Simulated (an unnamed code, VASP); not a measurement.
Two plane-wave programs on BeRuF6

```
CELL_PARAMETERS angstrom
0.00000 3.69387 3.69387
3.69387 0.00000 3.69387
3.69387 3.69387 0.00000
ATOMIC_POSITIONS crystal
Be 0.50000 0.50000 0.50000
Ru 0.00000 0.00000 0.00000
F 0.73831 0.26169 0.26169
F 0.26169 0.73831 0.73831
F 0.26169 0.73831 0.26169
F 0.73831 0.26169 0.73831
F 0.26169 0.26169 0.73831
F 0.73831 0.73831 0.26169
```

Alike in both runs: functional PBE; k mesh 4 × 4 × 4; occupations gaussian, width 0.1 eV; collinear spin.

The unnamed code relaxed the structure, and its values are those at the end. VASP's run is a single point on that final structure, the one shown.

```csv
,VASP,unnamed code
version,VASP 6.6.1,unnamed code
potentials or method,"VASP PAW PBE potentials, release 64 (Be, Ru_pv, F)","scalar-relativistic, plane waves, PAW"
plane-wave cutoff (eV),520,420
valence electrons in the cell,58,60
```

|  | VASP | unnamed code | unnamed code less VASP |
| --- | --- | --- | --- |
| gap on the k mesh at the Fermi level (eV) | none | none | - |
| pressure (GPa) | 0.2 | 0.1 | -0.08 |
| rms of the force components (eV/Å) | 0.032 | 0.001 | -0.0309 |
| net moment per atom (μB) | 0.25 | 0.25 | 0.000 |
| size of the moment on the site where the two differ most (μB) | 1.47 | 1.10 | -0.369 |

Site moments also hang on the region over which each program counts them. A gap of «none» marks a metal or a gap that the smearing closes. VASP's potentials hold 58 valence electrons a cell and the unnamed code's 60, so a difference there can come from the potentials and not from the codes.

The k mesh is coarse, so the values compare programs but aren't converged.

Run times:

|  | unnamed code | VASP |
| --- | --- | --- |
| wall time | 27 s | not given |
| run on | 1 thread | 1 core |
| processor | Arm Neoverse V2 | virtual AMD Turin |
| launch command | `dft run input.yaml --threads 1 --pin off --max-ram 2048MiB --backend cpu --events-out ev --progress --plain --runs-dir out` | `mpirun -np 1 vasp_std > vasp.out` |

Each run was timed once on a host shared with other jobs, which can slow it. The unnamed code's time covers its whole relaxation, of 8 steps. The unnamed code was a development build. These times show the scale of the cost.
